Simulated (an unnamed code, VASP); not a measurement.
**One calculation of TlBr, two programs**

Contents of INCAR:

```
SYSTEM = TlBr
PREC = Accurate
ENCUT = 500
EDIFF = 1E-6
ISMEAR = 0
SIGMA = 0.1
LREAL = .FALSE.
LASPH = .TRUE.
NELM = 120
ALGO = Normal
ISIF = 2
LWAVE = .FALSE.
LCHARG = .FALSE.
GGA = PE
NBANDS = 17
GGA_COMPAT = .FALSE.
```

Contents of KPOINTS:

```
regular mesh
0
G
  4 4 4
  0 0 0
```

File POSCAR:

```
TlBr
1.0
    3.9700000000      0.0000000000      0.0000000000
    0.0000000000      3.9700000000      0.0000000000
    0.0000000000      0.0000000000      3.9700000000
Tl Br
1 1
Direct
    0.0000000000      0.0000000000      0.0000000000
    0.5000000000      0.5000000000      0.5000000000
```

Input for the unnamed code:

```yaml
crystal:
  lattice:
    - [3.97, 0.0, 0.0]
    - [0.0, 3.97, 0.0]
    - [0.0, 0.0, 3.97]
  atoms:
    - { symbol: Tl, position: [0.0, 0.0, 0.0] }
    - { symbol: Br, position: [0.5, 0.5, 0.5] }
basis:
  ecutwfc: 420
kpoints:
  mp_grid: { grid: [4, 4, 4] }
hamiltonian:
  xc: pbe
scf:
  occupations: { method: gaussian, width: 0.1 }
output:
  forces: true
  stress: true
  eigenvalues: true
```

Alike in both runs: task single point; functional PBE; k mesh 4 × 4 × 4; occupations gaussian, width 0.1 eV; no spin polarisation.

|  | VASP | unnamed code |
| --- | --- | --- |
| version | VASP 6.6.1 | unnamed code |
| potentials or method | VASP PAW PBE potentials, release 64 (Tl_d, Br) | scalar-relativistic, plane waves, PAW |
| plane-wave cutoff (eV) | 500 | 420 |
| valence electrons in the cell | 20 | 20 |

VASP gave:

```
gap on the k mesh at the Fermi level (eV) : 1.83
least direct gap on the mesh (eV)         : 1.83
pressure (GPa)                            : 1.5
```

Q: What did the unnamed code give for the same quantities?

A: gap on the k mesh at the Fermi level (eV): 1.83; least direct gap on the mesh (eV): 1.83; pressure (GPa): 1.6.

Spin-orbit coupling is off throughout.

Run times:

- unnamed code: 2.2 s of wall time on 1 thread (processor not recorded), started by `dft run input.yaml --threads 1 --pin off --max-ram 1331MiB --backend cpu --events-out ev --progress --plain --runs-dir out`.

Each run was timed once on a host shared with other jobs, which can slow it. A run may also have computed things that aren't shown. The unnamed code was a development build.
